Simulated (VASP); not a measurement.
Mg2O3, 10 atoms in the cell. It takes space group Cmcm (No. 63, orthorhombic). Conventional cell: a = 2.920 Å, b = 9.542 Å, c = 7.110 Å, α = 90.00°, β = 90.00°, γ = 90.00°. Mg (site symmetry m2m) has 8 O at 2.01 to 2.47 Å within 2.7 Å. Mg (site symmetry 2/m) has 6 O at 2.01 to 2.06 Å within 2.7 Å. O (site symmetry m2m) has 4 Mg at 2.01 Å and 6 O at 2.74 to 2.77 Å within 2.8 Å. O (site symmetry m) has 5 Mg at 2.06 to 2.47 Å and 11 O at 2.55 to 3.02 Å within 3.1 Å. The cell was generated, and may not be a known phase.

```yaml
Program: VASP 6.6.1
Task: relaxation of cell and atoms
Functional: PBE
Potentials_or_basis: VASP PAW PBE potentials, release 64 (Mg, O)
Cutoff: 600 eV
k_mesh: 6 × 6 × 3
Occupations: gaussian, width 0.2 eV
Spin: no spin polarisation
Dipole_correction: no
Further_INCAR_settings: ALGO = Normal; EDIFF = 1e-07; IBRION = 2; EDIFFG = -0.08; NSW = 36; ISIF = 3
```

Potentials or basis: VASP PAW PBE potentials, release 64 (Mg, O).

The run is started by

```sh
$ cat potpaw_PBE.64/Mg/POTCAR potpaw_PBE.64/O/POTCAR > POTCAR
$ mpirun -np 1 vasp_std > vasp.out
```

Hardware: 1 thread of Intel(R) Xeon(R) 6975P-C (Granite Rapids) (shared host).

Task: Estimate the wall time of this run.

Result: It took 19 min on 1 thread of Intel(R) Xeon(R) 6975P-C (Granite Rapids), with other jobs on the host, peak memory 0.35 GiB. Counts: scf iterations 231, k points 26, ion steps 23.
